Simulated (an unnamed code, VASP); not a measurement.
HRh6: VASP beside the unnamed code

File INCAR:

```
  PREC = Accurate
  ENCUT = 520
  EDIFF = 1E-7
  ISMEAR = 0
  SIGMA = 0.1
  LREAL = F
  LASPH = T
  NELM = 60
  ALGO = Normal
  ISIF = 2
  LWAVE = F
  LCHARG = F
  LDIPOL = T
  IDIPOL = 3
  DIPOL = 0.5 0.5 0.299
  GGA = PE
  NBANDS = 104
```

KPOINTS

```
regular mesh
0
Gamma
  5 5 1
```

Contents of POSCAR:

```
HRh6
1.0
    5.4163401145      0.0000000000      0.0000000000
    0.0000000000      5.4163401145      0.0000000000
    0.0000000000      0.0000000000     21.6737367085
Rh H
12 2
Direct
    0.2500000000      0.2500000000      0.1845551625
    0.2500000000      0.7500000000      0.1845551625
    0.7500000000      0.2500000000      0.1845551625
    0.7500000000      0.7500000000      0.1845551625
    0.0000000000      0.0000000000      0.2693761947
    0.0000000000      0.5000000000      0.2693761947
    0.5000000000      0.0000000000      0.2693761947
    0.5000000000      0.5000000000      0.2693761947
    0.2500000000      0.2500000000      0.3540569313
    0.2500000000      0.7500000000      0.3540569313
    0.7500000000      0.2500000000      0.3540569313
    0.7500000000      0.7500000000      0.3540569313
    0.4307650568      0.5000000000      0.4740177869
    0.5692349432      0.5000000000      0.4740177869
```

Input for the unnamed code:

```yaml
crystal:
  lattice:
    - [5.4163401145, 0.0, 0.0]
    - [0.0, 5.4163401145, 0.0]
    - [0.0, 0.0, 21.6737367085]
  atoms:
    - { symbol: Rh, position: [0.25, 0.25, 0.1845551625] }
    - { symbol: Rh, position: [0.25, 0.75, 0.1845551625] }
    - { symbol: Rh, position: [0.75, 0.25, 0.1845551625] }
    - { symbol: Rh, position: [0.75, 0.75, 0.1845551625] }
    - { symbol: Rh, position: [0.0, 0.0, 0.2693761947] }
    - { symbol: Rh, position: [0.0, 0.5, 0.2693761947] }
    - { symbol: Rh, position: [0.5, 0.0, 0.2693761947] }
    - { symbol: Rh, position: [0.5, 0.5, 0.2693761947] }
    - { symbol: Rh, position: [0.25, 0.25, 0.3540569313] }
    - { symbol: Rh, position: [0.25, 0.75, 0.3540569313] }
    - { symbol: Rh, position: [0.75, 0.25, 0.3540569313] }
    - { symbol: Rh, position: [0.75, 0.75, 0.3540569313] }
    - { symbol: H, position: [0.4307650568, 0.5, 0.4740177869] }
    - { symbol: H, position: [0.5692349432, 0.5, 0.4740177869] }
basis:
  ecutwfc: 420
kpoints:
  mp_grid: { grid: [5, 5, 1] }
hamiltonian:
  xc: pbe
scf:
  occupations: { method: gaussian, width: 0.1 }
output:
  forces: true
  eigenvalues: true
efield:
  axis: 3
  dipole_correction: true
  ramp_width: 0.04
```

Alike in both runs: task single point; functional PBE; k mesh 5 × 5 × 1; occupations gaussian, width 0.1 eV; no spin polarisation.

|  | VASP | unnamed code |
| --- | --- | --- |
| version | VASP 6.6.1 | unnamed code |
| potentials or method | VASP PAW PBE potentials, release 64 (Rh_pv, H) | scalar-relativistic, plane waves, PAW |
| plane-wave cutoff (eV) | 520 | 420 |
| valence electrons in the cell | 182 | 206 |

The unnamed code gave:

* gap on the k mesh at the Fermi level (eV): none
* rms of the force components (eV/Å): 0.050

Estimate VASP's values.

gap on the k mesh at the Fermi level (eV): none; rms of the force components (eV/Å): 0.048.

Atom by atom the forces differ by 0.003 eV/Å (rms over components). A gap of «none» marks a metal or a gap that the smearing closes. With one functional, cell and mesh, what is left measures potentials, basis and numerics. VASP's potentials hold 182 valence electrons a cell and the unnamed code's 206, so a difference there can come from the potentials and not from the codes.

How long it took:

- unnamed code: 14 s of wall time on 4 threads of an Intel Xeon Platinum 8488C (Sapphire Rapids), started by `dft run input.yaml --threads 4 --pin off --max-ram 12288MiB --backend cpu --events-out ev --progress --plain --runs-dir out`.

Each run was timed once on a shared host, so it is rough. A time includes anything else that the run computed. The unnamed code was a development build.
